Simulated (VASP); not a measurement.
Input of a VASP 6.6.1 run:

File INCAR:

```
PREC = Accurate
ENCUT = 520
EDIFF = 1E-6
ISMEAR = 0
SIGMA = 0.1
LREAL = F
LASPH = T
NELM = 100
ALGO = Normal
ISIF = 2
LWAVE = F
LCHARG = F
GGA = PE
NBANDS = 20
```

The input KPOINTS:

```
regular mesh
0
Gamma
  6 14 10
```

File POSCAR:

```
Te
1.0
    9.8073063732      0.0000000000      0.0000000000
    0.0000000000      3.2980224879      0.0000000000
    0.0000000000      0.0000000000      4.3021294496
Te
4
Direct
    0.7500000000      0.5000000000      0.5396627332
    0.2500000000      0.5000000000      0.4603372668
    0.0000000000      0.5000000000      0.0000000000
    0.5000000000      0.5000000000      0.0000000000
```

Potentials or basis: VASP PAW PBE potentials, release 64 (Te).

Command:

```console
$ cat potpaw_PBE.64/Te/POTCAR > POTCAR
$ mpirun -np 1 vasp_std > vasp.out
```

Task: Predict the pressure.

Result: -2.7 GPa.

Task: Predict the band gap on the k mesh.

Result: Zero (bands 12 and 13 overlap by 3.86 eV).

Task: What does it give for the largest force?

Result: 0.051 eV/Å.

Stress tensor (GPa, compression positive):
```
-3.19  0.00  0.00
 0.00 -3.68  0.00
 0.00  0.00 -1.19
```

Caveat: the cell differs from its parent crystal (strained); spin-orbit coupling is left out, which moves the levels of the heavy elements.

Run time: the PBE single point behind this (4 atoms in its input) took 4 min on one MPI rank of Intel Xeon Platinum 8488C (Sapphire Rapids). The host was shared, so the time is rough.
